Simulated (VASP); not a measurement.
# Ta (P6/mmm) in VASP: single point with PBEsol

Aim: the single point of Ta with PBEsol.

All numbers are computed with VASP 6.6.1; they aren't measurements. Logs are shortened: lines on timing, memory, paths and dates and some standing lists are left out, and cuts for length are marked.

### 1 The cell of the first run

Symmetry: P6/mmm, No. 191, hexagonal system. Conventional cell: a = 3.350 Å, b = 3.350 Å, c = 5.860 Å, α = 90.00°, β = 90.00°, γ = 120.00°. Within 4.4 Å of Ta (site symmetry 6/mmm) lie 6 Ta at 3.35 Å.

This isn't the form of Ta at room conditions, which is bcc.

### 2 Single point, PBEsol

The input, INCAR:

```
SYSTEM = Ta
PREC = Accurate
ENCUT = 500
EDIFF = 1E-6
ISMEAR = 1
SIGMA = 0.01
LREAL = .False.
LASPH = .True.
NELM = 120
ALGO = Normal
ISIF = 2
LWAVE = .False.
LCHARG = .True.
GGA = PS
LELF = .True.
LVHAR = .True.
NBANDS = 12
GGA_COMPAT = .False.
```

The input, KPOINTS:

```
regular mesh
0
Gamma
  10 10 5
  0 0 0
```

The input, POSCAR:

```
Ta
1.0
    3.3500000000      0.0000000000      0.0000000000
   -1.6750000000      2.9011850000      0.0000000000
    0.0000000000      0.0000000000      5.8600000000
Ta
1
Direct
    0.0000000000      0.0000000000      0.0000000000
```

Potentials or basis: VASP PAW PBE potentials, release 64 (Ta_pv).

Command:

```bash
$ cat potpaw_PBE.64/Ta_pv/POTCAR > POTCAR
$ mpirun -np 1 vasp_std > vasp.out
```

OUTCAR:

```text
SYSTEM = Ta
   PREC = Accurate
   ENCUT = 500
   EDIFF = 1E-6
   ISMEAR = 1
   LREAL = .False.
   LASPH = .True.
   NELM = 120
   ISIF = 2
   GGA = PS

 ion  position               nearest neighbor table
   1  0.000  0.000  0.000-

  LATTYP: Found a hexagonal cell.
 ALAT       =     3.3500000000
 C/A-ratio  =     1.7492537313

  Lattice vectors:

 A1 = (   3.3500000000,   0.0000000000,   0.0000000000)
 A2 = (  -1.6750000000,   2.9011850000,   0.0000000000)
 A3 = (   0.0000000000,   0.0000000000,   5.8600000000)

Analysis of symmetry for initial positions (statically):
=====================================================================
 Subroutine PRICEL returns:
 Original cell was already a primitive cell.

 Routine SETGRP: Setting up the symmetry group for a
 hexagonal supercell.

 Subroutine GETGRP returns: Found 24 space group operations
 (whereof 24 operations were pure point group operations)
 out of a pool of 24 trial point group operations.

The static configuration has the point symmetry D_6h.

Analysis of symmetry for dynamics (positions and initial velocities):
=====================================================================
 Subroutine PRICEL returns:
 Original cell was already a primitive cell.

 Routine SETGRP: Setting up the symmetry group for a
 hexagonal supercell.

 Subroutine GETGRP returns: Found 24 space group operations
 (whereof 24 operations were pure point group operations)
 out of a pool of 24 trial point group operations.

The dynamic configuration has the point symmetry D_6h.

 Subroutine INISYM returns: Found 24 space group operations
 (whereof 24 operations are pure point group operations),
 and found     1 'primitive' translations

----------------------------------------------------------------------------------------

                                     Primitive cell

  volume of cell :      56.9532

  direct lattice vectors                    reciprocal lattice vectors
     3.350000000  0.000000000  0.000000000     0.298507463  0.172343370  0.000000000
    -1.675000000  2.901185000  0.000000000     0.000000000  0.344686740  0.000000000
     0.000000000  0.000000000  5.860000000     0.000000000  0.000000000  0.170648464

  length of vectors
     3.350000000  3.349999911  5.860000000     0.344686731  0.344686740  0.170648464

  position of ions in fractional coordinates (direct lattice)
     0.000000000  0.000000000  0.000000000

  ion indices of the primitive-cell ions
   primitive index   ion index
                 1           1

----------------------------------------------------------------------------------------

 KPOINTS: regular mesh

Automatic generation of k-mesh.
 Grid dimensions read from file:
 generate k-points for:   10   10    5

 Generating k-lattice:

  Cartesian coordinates                     Fractional coordinates (reciprocal lattice)
     0.029850746  0.017234337  0.000000000     0.100000000 -0.000000000  0.000000000
     0.000000000  0.034468674  0.000000000     0.000000000  0.100000000  0.000000000
     0.000000000  0.000000000  0.034129693     0.000000000  0.000000000  0.200000000

  Length of vectors
     0.034468673  0.034468674  0.034129693

  Shift w.r.t. Gamma in fractional coordinates (k-lattice)
     0.000000000  0.000000000  0.000000000

 Subroutine IBZKPT returns following result:
 ===========================================

 Found     42 irreducible k-points:

 Following reciprocal coordinates:
            Coordinates               Weight
  0.000000  0.000000  0.000000      1.000000
  0.100000  0.000000  0.000000      6.000000
  0.200000  0.000000  0.000000      6.000000
  0.300000 -0.000000  0.000000      6.000000
  0.400000 -0.000000  0.000000      6.000000
  0.500000 -0.000000  0.000000      3.000000
[... 16 lines left out ...]
  0.300000  0.100000  0.200000     24.000000
  0.400000  0.100000  0.200000     24.000000
 [... further k-points ...]
   k-points           NKPTS =     42   k-points in BZ     NKDIM =     42   number of bands    NBANDS=     12
   number of dos      NEDOS =    301   number of ions     NIONS =      1
   total plane-waves  NPLWV =  27648
   dimension x,y,z NGX =    24 NGY =   24 NGZ =   48
   dimension x,y,z NGXF=    48 NGYF=   48 NGZF=   96
   ions per type =               1
   NGX,Y,Z   is equivalent  to a cutoff of  11.91, 11.91, 13.62 a.u.
   NGXF,Y,Z  is equivalent  to a cutoff of  23.82, 23.82, 27.23 a.u.
 SYSTEM =  Ta
   PREC   = accura    normal or accurate (medium, high low for compatibility)
   ISTART =      0    job   : 0-new  1-cont  2-samecut
   ICHARG =      2    charge: 1-file 2-atom 10-const
   ISPIN  =      1    spin polarized calculation?
   LNONCOLLINEAR =      F non collinear calculations
   LSORBIT =      F    spin-orbit coupling
   LASPH  =      T    aspherical Exc in radial PAW
   ENCUT  =  500.0 eV  36.75 Ry    6.06 a.u.   6.11  6.11 10.68*2*pi/ulx,y,z
   NELM   =    120;   NELMIN=  2; NELMDL= -5     # of ELM steps
   EDIFF  = 0.1E-05   stopping-criterion for ELM
   LREAL  =      F    real-space projection
   EDIFFG = 0.1E-04   stopping-criterion for IOM
   NSW    =      0    number of steps for IOM
   IBRION =     -1    ionic relax: 0-MD 1-quasi-New 2-CG
   NFREE  =      0    steps in history (QN), initial steepest desc. (CG)
   ISIF   =      2    stress and relaxation
   ISYM   =      2    0-nonsym 1-usesym 2-fastsym
   POTIM  = 0.5000    time-step for ionic-motion
   TEBEG  =    0.0;   TEEND  =   0.0 temperature during run
   PSTRESS=    0.0 pullay stress
   NELECT =      11.0000    total number of electrons
   NUPDOWN=      -1.0000    fix difference up-down
   EMIN   =  10.00;   EMAX   =-10.00  energy-range for DOS
   EFERMI =   0.00;   METHOD = LEGACY
   ISMEAR =     1;   SIGMA  =   0.01  broadening in eV -4-tet -1-fermi 0-gaus
   EFERMI_NEDOS =   21; number of points for ismear=-14 and -15
   IALGO  =     38    algorithm
   IMIX   =      4    mixing-type and parameters
     AMIX     =   0.40;   BMIX     =  1.00
     AMIX_MAG =   1.60;   BMIX_MAG =  1.00
  volume/ion in A,a.u.               =      56.95       384.34
  Fermi-wavevector in a.u.,A,eV,Ry     =   0.946309  1.788265 12.184035  0.895501
  Thomas-Fermi vector in A             =   2.074295
   LORBIT       =      0    0 simple, 1 ext, 2 COOP (PROOUT), +10 PAW based schemes
   GGA     = PS    functional components
   LHFCALC =     F    Hartree Fock is set to
   AEXX    =    0.0000 exact exchange contribution
   IVDW    =     0    specifies the selected vdW correction
   LEPSILON=     F    determine dielectric tensor
   LRPA    =     F    only Hartree local field effects (RPA)
 non-spin polarized calculation
 Methfessel and Paxton  Order N= 1 SIGMA  =   0.01
  energy-cutoff  :      500.00
  volume of cell :       56.95
 maximum number of plane-waves:      1462
   NGX = 13   NGY = 13   NGZ = 21

 number of electron      11.0000002 magnetization

 Free energy of the ion-electron system (eV)
  ---------------------------------------------------
  ext. energy  EPLUGINS =         0.00000000
  ---------------------------------------------------
  free energy    TOTEN  =        -7.84543394 eV

  energy without entropy =       -7.84552213  energy(sigma->0) =       -7.84546333

 E-fermi :  -1.0193     XC(G=0):  -7.1617

 val. band max:       -1.0285863288   @ k =   0.2000   0.1000   0.2000
 cond. band min:      -1.0154920502   @ k =   0.1000   0.1000   0.4000
 fundamental gap:      0.0130942786
 Fermi energy:        -1.0193109138

 k-point     1 :       0.0000    0.0000    0.0000
  band No.  band energies     occupation
      1     -36.4668      2.00000
      2     -35.8592      2.00000
      3     -35.8592      2.00000
      4      -5.6247      2.00000
      5      -1.4804      2.00000
      6      -0.2346      0.00000
      7      -0.2346      0.00000
      8       0.8076      0.00000
      9       1.2201      0.00000
     10       1.2201      0.00000
     11       4.5335      0.00000
     12      11.2950      0.00000

 k-point     2 :       0.1000    0.0000    0.0000
  band No.  band energies     occupation
      1     -36.4643      2.00000
      2     -35.8801      2.00000
      3     -35.8643      2.00000
      4      -5.3667      2.00000
      5      -1.3709      2.00000
      6      -0.4209      0.00000
      7      -0.0322      0.00000
      8       0.1303      0.00000
      9       1.1637      0.00000
     10       1.9938      0.00000
     11       4.6273      0.00000
     12      11.6329      0.00000

 k-point     3 :       0.2000    0.0000    0.0000
  band No.  band energies     occupation
      1     -36.4578      2.00000
      2     -35.9345      2.00000
      3     -35.8777      2.00000
      4      -4.6448      2.00000
      5      -1.1290      2.00000
      6      -0.7497      0.00000
      7      -0.5805      0.00000
      8       0.5475      0.00000
      9       1.0202      0.00000
     10       2.9919      0.00000
     11       4.9105      0.00000
     12      10.1192      0.00000
[... 286 lines left out ...]
 k-point    23 :       0.3000    0.1000    0.2000
  band No.  band energies     occupation
      1     -36.4453      2.00000
      2     -36.0291      2.00000
      3     -35.9125      2.00000
      4      -3.0441      2.00000
      5      -1.3601      2.00000
      6      -1.0899      2.00000
      7      -0.2829      0.00000
      8       0.5756      0.00000
      9       2.1436      0.00000
     10       3.7961      0.00000
     11       6.1966      0.00000
     12       7.2607      0.00000

 k-point    24 :       0.4000    0.1000    0.2000
  band No.  band energies     occupation
      1     -36.4408      2.00000
      2     -36.0635      2.00000
      3     -35.9241      2.00000
      4      -2.7510      2.00000
      5      -1.5148      2.00000
      6      -0.3992      0.00000
      7       0.0440      0.00000
      8       0.4379      0.00000
      9       2.9649      0.00000
     10       4.3194      0.00000
     11       4.7260      0.00000
     12       7.1251      0.00000

 [... further k-points ...]

------------------------ aborting loop because EDIFF is reached ----------------------------------------

  FORCE on cell =-STRESS in cart. coord.  units (eV):
  Direction    XX          YY          ZZ          XY          YZ          ZX
  --------------------------------------------------------------------------------------
  -------------------------------------------------------------------------------------
  Total       -8.1554167     -8.1554162     -0.6061227      0.0000000      0.0000000      0.0000000
  in kB     -229.4240245   -229.4240083    -17.0511343      0.0000000      0.0000000      0.0000000
  external PRESSURE =    -158.6330557 kB  Pullay stress =       0.0000000 kB

 VOLUME and BASIS-vectors are now :
 -----------------------------------------------------------------------------
  energy-cutoff  :      500.00
  volume of cell :       56.95
      direct lattice vectors                 reciprocal lattice vectors
     3.350000000  0.000000000  0.000000000     0.298507463  0.172343370  0.000000000
    -1.675000000  2.901185000  0.000000000     0.000000000  0.344686740  0.000000000
     0.000000000  0.000000000  5.860000000     0.000000000  0.000000000  0.170648464

 POSITION                                       TOTAL-FORCE (eV/Angst)
 -----------------------------------------------------------------------------------
      0.00000      0.00000      0.00000         0.000000      0.000000      0.000000
 -----------------------------------------------------------------------------------
    total drift:                                0.000000     -0.000000      0.000000

  FREE ENERGIE OF THE ION-ELECTRON SYSTEM (eV)
  ---------------------------------------------------
  free  energy   TOTEN  =        -7.8454339396 eV

  energy  without entropy=       -7.8455221250  energy(sigma->0) =       -7.84546333
```

Wall time 8.4 s (1 thread of Intel Xeon 6975P-C (Granite Rapids), shared host); peak memory 0.17 GiB.

Results:

* Free energy: -7.8454 eV
* Pressure: -15.9 GPa
* Band gap on the k mesh: zero (an odd number of electrons rules out a gap without spin polarisation)

Levels at points of the mesh, in eV from the Fermi level:
```
           k point  band 1  band 2  band 3  band 4  band 5  band 6  band 7  band 8  band 9  band 10
(0.00, 0.00, 0.00)  -35.45  -34.84  -34.84   -4.61   -0.46    0.78    0.78    1.83    2.24     2.24
(0.50, 0.00, 0.00)  -35.42  -35.06  -34.89   -1.96   -0.56    0.67    1.42    1.69    3.73     5.19
```

Caveat: the stress differs along the axes, from -23 to -2 GPa; the PAW data sets were made with another functional, which shifts forces and pressure a little; spin-orbit coupling is left out, which moves the levels of the heavy elements.
